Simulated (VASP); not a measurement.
Wanted: the native input for a VASP 6.6.1 run.

| Quantity | Value |
| --- | --- |
| Task | single point |
| Functional | HSE06 |
| Potentials or basis | VASP PAW PBE potentials, release 64 (Sr_sv, O) |
| Cutoff | 520 eV |
| k mesh | 6 × 6 × 6 |
| Occupations | gaussian, width 0.01 eV |
| Spin | no spin polarisation |
| Dipole correction | no |
| Grid for exact exchange (PRECFOCK) | Normal |
| Further INCAR settings | ALGO = Normal; EDIFF = 1e-07; NBANDS = 15 |
| Share of exact exchange | 0.25 |
| Screening parameter | 0.2079 1/Å |

SrO:

```
Sr O
1.0
     0.00000    2.57989    2.57989
     2.68618    0.00000    2.57989
     2.68618    2.57989    0.00000
Sr O
1 1
Direct
  0.00000 0.00000 0.00000
  0.50000 0.50000 0.50000
```

This cell differs from its parent crystal: uniaxial x strain +4.1%.

These files were run (other wordings do the same):

POSCAR

```
SrO
1.0
    0.0000000000      2.5798923266      2.5798923266
    2.6861838904      0.0000000000      2.5798923266
    2.6861838904      2.5798923266      0.0000000000
Sr O
1 1
Direct
    0.0000000000      0.0000000000      0.0000000000
    0.5000000000      0.5000000000      0.5000000000
```

INCAR.step1

```
SYSTEM = SrO
ALGO = Normal
EDIFF = 1E-5
ENCUT = 520
GGA = PE
ISIF = 2
ISMEAR = 0
LASPH = .TRUE.
LCHARG = .FALSE.
LREAL = .FALSE.
LWAVE = .TRUE.
NBANDS = 15
NELM = 80
PREC = Accurate
SIGMA = 0.01
```

INCAR.step2

```
SYSTEM = SrO
ALGO = Normal
EDIFF = 1E-7
ENCUT = 520
GGA = PE
HFSCREEN = 0.2079
ISIF = 2
ISMEAR = 0
ISTART = 1
LASPH = .TRUE.
LCHARG = .FALSE.
LHFCALC = .TRUE.
LREAL = .FALSE.
LWAVE = .FALSE.
NBANDS = 15
NELM = 80
PREC = Accurate
PRECFOCK = Normal
SIGMA = 0.01
```

KPOINTS

```
k-points
0
G
  6 6 6
  0 0 0
```

Potentials or basis: VASP PAW PBE potentials, release 64 (Sr_sv, O).

The run is started by

```console
$ cat potpaw_PBE.64/Sr_sv/POTCAR potpaw_PBE.64/O/POTCAR > POTCAR
$ cp INCAR.step1 INCAR
$ mpirun -np 1 vasp_std > vasp.out
$ cp INCAR.step2 INCAR
$ mpirun -np 1 vasp_std > vasp.out
```

It gave:

* Pressure: -3.0 GPa
* Band gap on the k mesh: 4.68 eV (least direct gap 4.81 eV)

Caveat: the cell differs from its parent crystal (uniaxial x strain +4.1%); the PAW data sets were made with another functional, which shifts forces and pressure a little.

Run time: 2.1 h on 1 thread of Oxide Virtual Turin-like Processor, on a shared host, peak memory 0.26 GiB.
